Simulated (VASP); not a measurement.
B7P, 8 atoms in the cell. Symmetry: Fm-3m, No. 225, cubic system. The conventional cell has a = 5.993 Å, b = 5.993 Å, c = 5.993 Å, α = 90.00°, β = 90.00°, γ = 90.00°. B (site symmetry m-3m) has 12 B at 2.12 Å within 2.8 Å. B (site symmetry mmm) has 10 B at 2.12 Å and 2 P at 2.12 Å within 2.8 Å. Within 2.8 Å of P (site symmetry m-3m) lie 12 B at 2.12 Å. The cell was generated, and may not be a known phase.

```yaml
Program: VASP 6.6.1
Task: single point
Functional: PBE
Potentials_or_basis: VASP PAW PBE potentials, release 64 (B, P)
Cutoff: 520 eV
k_mesh: 12 × 12 × 12
Occupations: gaussian, width 0.1 eV
Spin: no spin polarisation
Dipole_correction: no
Further_INCAR_settings: ALGO = Normal; EDIFF = 1e-07; NBANDS = 23
```

Potentials or basis: VASP PAW PBE potentials, release 64 (B, P).

Launch:

```sh
$ cat potpaw_PBE.64/B/POTCAR potpaw_PBE.64/P/POTCAR > POTCAR
$ mpirun -np 1 vasp_std > vasp.out
```

Hardware: 1 thread of Intel(R) Xeon(R) Platinum 8259CL CPU @ 2.50GHz (Skylake/Cascade Lake), with other jobs on the host.

Estimate the wall time of this run.

Wall time 62 s on 1 thread of Intel(R) Xeon(R) Platinum 8259CL CPU @ 2.50GHz (Skylake/Cascade Lake), on a shared host, peak memory 0.21 GiB. Counts: scf iterations 13, k points 72.
